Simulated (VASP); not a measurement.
HfB:

```
CELL_PARAMETERS angstrom
3.37097 0.00000 0.00000
-1.68549 2.91935 0.00000
0.00000 0.00000 4.81568
ATOMIC_POSITIONS crystal
Hf 0.00000 0.00000 0.00000
Hf 0.00000 0.00000 0.50000
B 0.33333 0.66667 0.25000
B 0.66667 0.33333 0.75000
```

```yaml
Program: VASP 6.6.1
Task: relaxation of cell and atoms
Functional: PBE
Potentials_or_basis: VASP PAW PBE potentials, release 64 (Hf_pv, B)
Cutoff: 500 eV
k_mesh: 6 × 6 × 4
Occupations: gaussian, width 0.1 eV
Spin: no spin polarisation
```

At the start: pressure 56.2 GPa; volume 11.85 Å³/atom.

Problem. Where does the relaxation end?

Solution. Over 8 steps the energy falls by 934.7 meV/atom and the volume is 14.83 Å³/atom (+25.1 %); space group P6_3/mmc (No. 194, to 0.05 Å).

The path:
| step | energy change (eV) | largest force (eV/Å) | pressure (GPa) | volume (Å³) |
| --- | --- | --- | --- | --- |
| 1 | 0.0000 | 0.0000 | 56.23 | 47.39 |
| 2 | -1.5383 | 0.0000 | -26.04 | 80.57 |
| 3 | -3.2360 | 0.0000 | -8.10 | 63.82 |
| 4 | -3.2387 | 0.0000 | -7.42 | 63.47 |
| 5 | -3.7383 | 0.0000 | -0.74 | 59.59 |
| 6 | -3.7384 | 0.0000 | -0.61 | 59.54 |
| 7 | -3.7387 | 0.0000 | 0.41 | 59.14 |
| 8 | -3.7390 | 0.0000 | 0.00 | 59.30 |

Final structure:
```
Hf B
1.0
     3.34233    0.00000    0.00000
    -1.67117    2.89455    0.00000
     0.00000    0.00000    6.12959
Hf B
2 2
Direct
  0.00000 0.00000 0.00000
  0.00000 0.00000 0.50000
  0.33333 0.66667 0.25000
  0.66667 0.33333 0.75000
```

Caveat: the volume moved by over 15 % at a fixed basis, so the end points are rough.

Time and hardware: the PBE cell relaxation behind this (4 atoms in its input) took 60 s of wall time on one MPI rank of Intel Xeon 6975P-C (Granite Rapids). Command: `mpirun -np 1 vasp_std > vasp.out`. The host was shared, so the time is rough.
